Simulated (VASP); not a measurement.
A run of VASP 6.6.1:

The input INCAR:

```
SYSTEM = Eu
PREC = Accurate
ENCUT = 520
EDIFF = 1E-6
ISMEAR = 0
SIGMA = 0.05
LREAL = .FALSE.
LASPH = .TRUE.
NELM = 150
ALGO = Normal
ISIF = 2
LWAVE = .FALSE.
LCHARG = .FALSE.
LNONCOLLINEAR = .TRUE.
MAGMOM = 0 0 7.13
LORBIT = 11
LSORBIT = .TRUE.
GGA_COMPAT = .FALSE.
LORBMOM = .TRUE.
LMAXMIX = 6
GGA = PE
NBANDS = 28
```

The input KPOINTS:

```
regular mesh
0
G
  14 14 14
  0 0 0
```

Contents of POSCAR:

```
Eu
1.0
    0.0000000000      2.7614135191      2.7614135191
    2.7614135191      0.0000000000      2.7614135191
    2.7614135191      2.7614135191      0.0000000000
Eu
1
Direct
    0.0000000000      0.0000000000      0.0000000000
```

Potentials or basis: VASP PAW PBE potentials, release 64 (Eu).

Launch:

```sh
$ cat potpaw_PBE.64/Eu/POTCAR > POTCAR
$ mpirun -np 1 vasp_ncl > vasp.out
```

Hardware: 1 thread of Intel Xeon 8259CL, with other jobs on the host.

Task: How long does it take, and how much memory?

Result: It took 52 min on 1 thread of Intel Xeon 8259CL, with other jobs on the host, peak memory 0.79 GiB. Counts: scf iterations 19, k points 376.
